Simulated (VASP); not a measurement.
# MnSi (P2_13) in VASP: a series of runs

Runs on MnSi. Level: r2SCAN. Tasks: single point.

All numbers are computed with VASP 6.6.1; they aren't measurements. Logs are shortened: lines on timing, memory, paths and dates and some standing lists are left out, and cuts for length are marked.

### Step 1. The cell of the first run

Symmetry: P2_13, No. 198, cubic system. The conventional cell has a = 4.547 Å, b = 4.547 Å, c = 4.547 Å, α = 90.00°, β = 90.00°, γ = 90.00°. Within 3.0 Å of Mn (site symmetry 3) lie 7 Si at 2.30 to 2.52 Å and 6 Mn at 2.79 Å. Si (site symmetry 3) has 7 Mn at 2.30 to 2.52 Å and 6 Si at 2.81 Å within 3.0 Å.

### Step 2. Single point, r2SCAN

Contents of POSCAR:

```
MnSi
1.0
    4.5472729200      0.0000000000      0.0000000000
    0.0000000000      4.5472729200      0.0000000000
    0.0000000000      0.0000000000      4.5472729200
Mn Si
4 4
Direct
    0.1395000000      0.1395000000      0.1395000000
    0.3605000000      0.8605000000      0.6395000000
    0.6395000000      0.3605000000      0.8605000000
    0.8605000000      0.6395000000      0.3605000000
    0.8474000000      0.8474000000      0.8474000000
    0.6526000000      0.1526000000      0.3474000000
    0.3474000000      0.6526000000      0.1526000000
    0.1526000000      0.3474000000      0.6526000000
```

Contents of INCAR.step1:

```
SYSTEM = MnSi
PREC = Accurate
ENCUT = 520
ISMEAR = -1
SIGMA = 0.1
LREAL = .False.
LASPH = .True.
NELM = 100
NBANDS = 44
GGA = PE
ALGO = Normal
EDIFF = 1E-4
LWAVE = .True.
LCHARG = .False.
```

Contents of INCAR.step2:

```
SYSTEM = MnSi
PREC = Accurate
ENCUT = 520
EDIFF = 1E-7
ISMEAR = -1
SIGMA = 0.1
LREAL = .False.
LASPH = .True.
NELM = 100
ALGO = Normal
ISIF = 2
LWAVE = .False.
LCHARG = .True.
METAGGA = R2SCAN
LMIXTAU = .True.
LELF = .True.
LVHAR = .True.
NBANDS = 44
ISTART = 1
```

Contents of KPOINTS:

```
Automatic mesh
0
Gamma
  5 5 5
  0 0 0
```

Potentials or basis: VASP PAW PBE potentials, release 64 (Mn_pv, Si).

Launch:

```console
$ cat potpaw_PBE.64/Mn_pv/POTCAR potpaw_PBE.64/Si/POTCAR > POTCAR
$ cp INCAR.step1 INCAR
$ mpirun -np 1 vasp_std > vasp.out
$ cp INCAR.step2 INCAR
$ mpirun -np 1 vasp_std > vasp.out
```

OUTCAR:

```text
SYSTEM = MnSi
   PREC = Accurate
   ENCUT = 520
   EDIFF = 1E-7
   ISMEAR = -1
   LREAL = .False.
   LASPH = .True.
   NELM = 100
   ISIF = 2
   METAGGA = R2SCAN
   ISTART = 1

 ion  position               nearest neighbor table
   1  0.139  0.139  0.139-   5 2.30   6 2.41   7 2.41   8 2.41   7 2.52   8 2.52   6 2.52   3 2.79
                             4 2.79   2 2.79   2 2.79   4 2.79   3 2.79
   2  0.361  0.861  0.639-   6 2.30   5 2.41   7 2.41   8 2.41   7 2.52   8 2.52   5 2.52   1 2.79
                             1 2.79   3 2.79   3 2.79   4 2.79   4 2.79
   3  0.639  0.361  0.861-   7 2.30   6 2.41   5 2.41   8 2.41   8 2.52   6 2.52   5 2.52   1 2.79
                             4 2.79   2 2.79   2 2.79   4 2.79   1 2.79
   4  0.861  0.639  0.361-   8 2.30   6 2.41   7 2.41   5 2.41   6 2.52   5 2.52   7 2.52   1 2.79
                             3 2.79   2 2.79   1 2.79   2 2.79   3 2.79
   5  0.847  0.847  0.847-   1 2.30   2 2.41   3 2.41   4 2.41   3 2.52   4 2.52   2 2.52   6 2.81
                             7 2.81   8 2.81   6 2.81   8 2.81   7 2.81
   6  0.653  0.153  0.347-   2 2.30   1 2.41   3 2.41   4 2.41   3 2.52   4 2.52   1 2.52   8 2.81
                             5 2.81   5 2.81   7 2.81   7 2.81   8 2.81
   7  0.347  0.653  0.153-   3 2.30   2 2.41   1 2.41   4 2.41   4 2.52   2 2.52   1 2.52   8 2.81
                             5 2.81   8 2.81   6 2.81   6 2.81   5 2.81
   8  0.153  0.347  0.653-   4 2.30   2 2.41   3 2.41   1 2.41   2 2.52   1 2.52   3 2.52   7 2.81
                             5 2.81   7 2.81   5 2.81   6 2.81   6 2.81

  LATTYP: Found a simple cubic cell.
 ALAT       =     4.5472729200

  Lattice vectors:

 A1 = (   4.5472729200,   0.0000000000,   0.0000000000)
 A2 = (   0.0000000000,   4.5472729200,   0.0000000000)
 A3 = (   0.0000000000,   0.0000000000,   4.5472729200)

Analysis of symmetry for initial positions (statically):
=====================================================================
 Subroutine PRICEL returns:
 Original cell was already a primitive cell.

 Routine SETGRP: Setting up the symmetry group for a
 simple cubic supercell.

 Subroutine GETGRP returns: Found 12 space group operations
 (whereof  3 operations were pure point group operations)
 out of a pool of 48 trial point group operations.

The static configuration has the point symmetry C_3 .
 The point group associated with its full space group is T   .

Analysis of symmetry for dynamics (positions and initial velocities):
=====================================================================
 Subroutine PRICEL returns:
 Original cell was already a primitive cell.

 Routine SETGRP: Setting up the symmetry group for a
 simple cubic supercell.

 Subroutine GETGRP returns: Found 12 space group operations
 (whereof  3 operations were pure point group operations)
 out of a pool of 48 trial point group operations.

The dynamic configuration has the point symmetry C_3 .
 The point group associated with its full space group is T   .

 Subroutine INISYM returns: Found 12 space group operations
 (whereof  3 operations are pure point group operations),
 and found     1 'primitive' translations

----------------------------------------------------------------------------------------

                                     Primitive cell

  volume of cell :      94.0271

  direct lattice vectors                    reciprocal lattice vectors
     4.547272920  0.000000000  0.000000000     0.219912026  0.000000000  0.000000000
     0.000000000  4.547272920  0.000000000     0.000000000  0.219912026  0.000000000
     0.000000000  0.000000000  4.547272920     0.000000000  0.000000000  0.219912026

  length of vectors
     4.547272920  4.547272920  4.547272920     0.219912026  0.219912026  0.219912026

  position of ions in fractional coordinates (direct lattice)
     0.139500000  0.139500000  0.139500000
     0.360500000  0.860500000  0.639500000
     0.639500000  0.360500000  0.860500000
     0.860500000  0.639500000  0.360500000
     0.847400000  0.847400000  0.847400000
     0.652600000  0.152600000  0.347400000
     0.347400000  0.652600000  0.152600000
     0.152600000  0.347400000  0.652600000

  ion indices of the primitive-cell ions
   primitive index   ion index
                 1           1
                 2           2
                 3           3
                 4           4
                 5           5
                 6           6
                 7           7
                 8           8

----------------------------------------------------------------------------------------

 KPOINTS: Automatic mesh

Automatic generation of k-mesh.
 Grid dimensions read from file:
 generate k-points for:    5    5    5

 Generating k-lattice:

  Cartesian coordinates                     Fractional coordinates (reciprocal lattice)
     0.043982405  0.000000000  0.000000000     0.200000000  0.000000000  0.000000000
     0.000000000  0.043982405  0.000000000     0.000000000  0.200000000  0.000000000
     0.000000000  0.000000000  0.043982405     0.000000000  0.000000000  0.200000000

  Length of vectors
     0.043982405  0.043982405  0.043982405

  Shift w.r.t. Gamma in fractional coordinates (k-lattice)
     0.000000000  0.000000000  0.000000000

 Subroutine IBZKPT returns following result:
 ===========================================

 Found     11 irreducible k-points:

 Following reciprocal coordinates:
            Coordinates               Weight
  0.000000  0.000000  0.000000      1.000000
  0.200000  0.000000  0.000000      6.000000
  0.400000  0.000000  0.000000      6.000000
  0.200000  0.200000  0.000000     12.000000
  0.400000  0.200000  0.000000     12.000000
 -0.200000  0.400000  0.000000     12.000000
  0.400000  0.400000  0.000000     12.000000
  0.200000  0.200000  0.200000      8.000000
  0.400000  0.200000  0.200000     24.000000
  0.400000  0.400000  0.200000     24.000000
  0.400000  0.400000  0.400000      8.000000
   k-points           NKPTS =     11   k-points in BZ     NKDIM =     11   number of bands    NBANDS=     44
   number of dos      NEDOS =    301   number of ions     NIONS =      8
   total plane-waves  NPLWV =  46656
   dimension x,y,z NGX =    36 NGY =   36 NGZ =   36
   dimension x,y,z NGXF=    72 NGYF=   72 NGZF=   72
   ions per type =               4   4
   NGX,Y,Z   is equivalent  to a cutoff of  13.16, 13.16, 13.16 a.u.
   NGXF,Y,Z  is equivalent  to a cutoff of  26.32, 26.32, 26.32 a.u.
 SYSTEM =  MnSi
   PREC   = accura    normal or accurate (medium, high low for compatibility)
   ISTART =      1    job   : 0-new  1-cont  2-samecut
   ICHARG =      0    charge: 1-file 2-atom 10-const
   ISPIN  =      1    spin polarized calculation?
   LNONCOLLINEAR =      F non collinear calculations
   LSORBIT =      F    spin-orbit coupling
   LASPH  =      T    aspherical Exc in radial PAW
   ENCUT  =  520.0 eV  38.22 Ry    6.18 a.u.   8.45  8.45  8.45*2*pi/ulx,y,z
   NELM   =    100;   NELMIN=  2; NELMDL=  0     # of ELM steps
   EDIFF  = 0.1E-06   stopping-criterion for ELM
   LREAL  =      F    real-space projection
   EDIFFG = 0.1E-05   stopping-criterion for IOM
   NSW    =      0    number of steps for IOM
   IBRION =     -1    ionic relax: 0-MD 1-quasi-New 2-CG
   NFREE  =      0    steps in history (QN), initial steepest desc. (CG)
   ISIF   =      2    stress and relaxation
   ISYM   =      2    0-nonsym 1-usesym 2-fastsym
   POTIM  = 0.5000    time-step for ionic-motion
   TEBEG  =    0.0;   TEEND  =   0.0 temperature during run
   PSTRESS=    0.0 pullay stress
   NELECT =      68.0000    total number of electrons
   NUPDOWN=      -1.0000    fix difference up-down
   EMIN   =  10.00;   EMAX   =-10.00  energy-range for DOS
   EFERMI =   0.00;   METHOD = LEGACY
   ISMEAR =    -1;   SIGMA  =   0.10  broadening in eV -4-tet -1-fermi 0-gaus
   EFERMI_NEDOS =   21; number of points for ismear=-14 and -15
   IALGO  =     38    algorithm
   IMIX   =      4    mixing-type and parameters
     AMIX     =   0.40;   BMIX     =  1.00
     AMIX_MAG =   1.60;   BMIX_MAG =  1.00
  volume/ion in A,a.u.               =      11.75        79.32
  Fermi-wavevector in a.u.,A,eV,Ry     =   1.469468  2.776892 29.379550  2.159336
  Thomas-Fermi vector in A             =   2.584842
   LORBIT       =      0    0 simple, 1 ext, 2 COOP (PROOUT), +10 PAW based schemes
   METAGGA = R2SCAN    functional components
   LHFCALC =     F    Hartree Fock is set to
   AEXX    =    0.0000 exact exchange contribution
   IVDW    =     0    specifies the selected vdW correction
   LEPSILON=     F    determine dielectric tensor
   LRPA    =     F    only Hartree local field effects (RPA)
 non-spin polarized calculation
  energy-cutoff  :      520.00
  volume of cell :       94.03
 maximum number of plane-waves:      2550
 NGX is ok and might be reduce to    36
   NGX = 17   NGY = 17   NGZ = 17

 number of electron      68.0000090 magnetization

 Free energy of the ion-electron system (eV)
  ---------------------------------------------------
  ext. energy  EPLUGINS =         0.00000000
  ---------------------------------------------------
  free energy    TOTEN  =       -95.86451081 eV

  energy without entropy =      -95.55819822  energy(sigma->0) =      -95.71135451

 E-fermi :  10.7303     XC(G=0): -13.7804

 val. band max:       10.7284890630   @ k =   0.2000   0.0000   0.0000
 cond. band min:      10.7770369409   @ k =   0.2000   0.2000   0.2000
 fundamental gap:      0.0485478780
 Fermi energy:        10.7302942827

 k-point     1 :       0.0000    0.0000    0.0000
  band No.  band energies     occupation
      1     -38.8110      2.00000
      2     -38.8110      2.00000
      3     -38.8110      2.00000
      4     -38.7832      2.00000
      5     -38.7832      2.00000
      6     -38.7832      2.00000
[... 36 lines left out ...]
     43      14.8037      0.00000
     44      14.8038      0.00000

 k-point     2 :       0.2000    0.0000    0.0000
  band No.  band energies     occupation
      1     -38.8270      2.00000
      2     -38.8174      2.00000
      3     -38.8008      2.00000
      4     -38.7889      2.00000
      5     -38.7856      2.00000
      6     -38.7597      2.00000
[... 36 lines left out ...]
     43      14.1608      0.00000
     44      15.1253      0.00000

 k-point     3 :       0.4000    0.0000    0.0000
  band No.  band energies     occupation
      1     -38.8329      2.00000
      2     -38.8282      2.00000
      3     -38.8046      2.00000
      4     -38.7990      2.00000
      5     -38.7602      2.00000
      6     -38.7394      2.00000
[... 36 lines left out ...]
     43      15.2647      0.00000
     44      15.6457      0.00000

 k-point     4 :       0.2000    0.2000    0.0000
  band No.  band energies     occupation
      1     -38.8316      2.00000
      2     -38.8176      2.00000
      3     -38.8009      2.00000
      4     -38.7885      2.00000
      5     -38.7813      2.00000
      6     -38.7632      2.00000
[... 271 lines left out ...]
     43      14.8149      0.00000
     44      15.0012      0.00000

 k-point    10 :       0.4000    0.4000    0.2000
  band No.  band energies     occupation
      1     -38.8319      2.00000
      2     -38.8278      2.00000
      3     -38.7963      2.00000
      4     -38.7897      2.00000
      5     -38.7776      2.00000
      6     -38.7625      2.00000
[... 36 lines left out ...]
     43      15.3113      0.00000
     44      15.6180      0.00000

 k-point    11 :       0.4000    0.4000    0.4000
  band No.  band energies     occupation
      1     -38.8325      2.00000
      2     -38.8294      2.00000
      3     -38.8135      2.00000
      4     -38.8087      2.00000
      5     -38.7565      2.00000
      6     -38.7421      2.00000
[... 36 lines left out ...]
     43      15.9173      0.00000
     44      16.6709      0.00000

------------------------ aborting loop because EDIFF is reached ----------------------------------------

  FORCE on cell =-STRESS in cart. coord.  units (eV):
  Direction    XX          YY          ZZ          XY          YZ          ZX
  --------------------------------------------------------------------------------------
  -------------------------------------------------------------------------------------
  Total       -7.5697317     -7.5697317     -7.5697317     -0.0000000     -0.0000000      0.0000000
  in kB     -128.9846431   -128.9846431   -128.9846431     -0.0000000     -0.0000000      0.0000000
  external PRESSURE =    -128.9846431 kB  Pullay stress =       0.0000000 kB

 VOLUME and BASIS-vectors are now :
 -----------------------------------------------------------------------------
  energy-cutoff  :      520.00
  volume of cell :       94.03
      direct lattice vectors                 reciprocal lattice vectors
     4.547272920  0.000000000  0.000000000     0.219912026  0.000000000  0.000000000
     0.000000000  4.547272920  0.000000000     0.000000000  0.219912026  0.000000000
     0.000000000  0.000000000  4.547272920     0.000000000  0.000000000  0.219912026

 POSITION                                       TOTAL-FORCE (eV/Angst)
 -----------------------------------------------------------------------------------
      0.63434      0.63434      0.63434        -0.254526     -0.254526     -0.254526
      1.63929      3.91293      2.90798         0.254526      0.254526     -0.254526
      2.90798      1.63929      3.91293        -0.254526      0.254526      0.254526
      3.91293      2.90798      1.63929         0.254526     -0.254526      0.254526
      3.85336      3.85336      3.85336        -0.108656     -0.108656     -0.108656
      2.96755      0.69391      1.57972         0.108656      0.108656     -0.108656
      1.57972      2.96755      0.69391        -0.108656      0.108656      0.108656
      0.69391      1.57972      2.96755         0.108656     -0.108656      0.108656
 -----------------------------------------------------------------------------------
    total drift:                                0.000001      0.000001      0.000000

  FREE ENERGIE OF THE ION-ELECTRON SYSTEM (eV)
  ---------------------------------------------------
  free  energy   TOTEN  =       -95.8645108063 eV

  energy  without entropy=      -95.5581982227  energy(sigma->0) =      -95.71135451
```

Run time: 93 s. Hardware: 1 thread of Intel Xeon Platinum 8488C (Sapphire Rapids), shared host; peak memory 0.22 GiB.

Results:

```
Free energy            : -95.8645 eV
Pressure               : -12.9 GPa
Largest force          : 0.441 eV/Å
Band gap on the k mesh : zero (bands 34 and 35 overlap by 0.44 eV)
```

Forces on the atoms (eV/Å):
```
Mn  -0.255 -0.255 -0.255
Mn   0.255  0.255 -0.255
Mn  -0.255  0.255  0.255
Mn   0.255 -0.255  0.255
Si  -0.109 -0.109 -0.109
Si   0.109  0.109 -0.109
Si  -0.109  0.109  0.109
Si   0.109 -0.109  0.109
```

Levels at points of the mesh, in eV from the Fermi level:
| k point | band 31 | band 32 | band 33 | band 34 | band 35 | band 36 | band 37 | band 38 |
| --- | --- | --- | --- | --- | --- | --- | --- | --- |
| (0.00, 0.00, 0.00) | -1.66 | 0.18 | 0.18 | 0.18 | 0.36 | 0.36 | 1.34 | 1.34 |

Caveat: the cell stands under tension; the PAW data sets were made with another functional, which shifts forces and pressure a little; the run has no spin polarisation.

(Part 1 of 2 ends here.)

The gap in the log of VASP goes by the Fermi energy; the results here count the filled bands.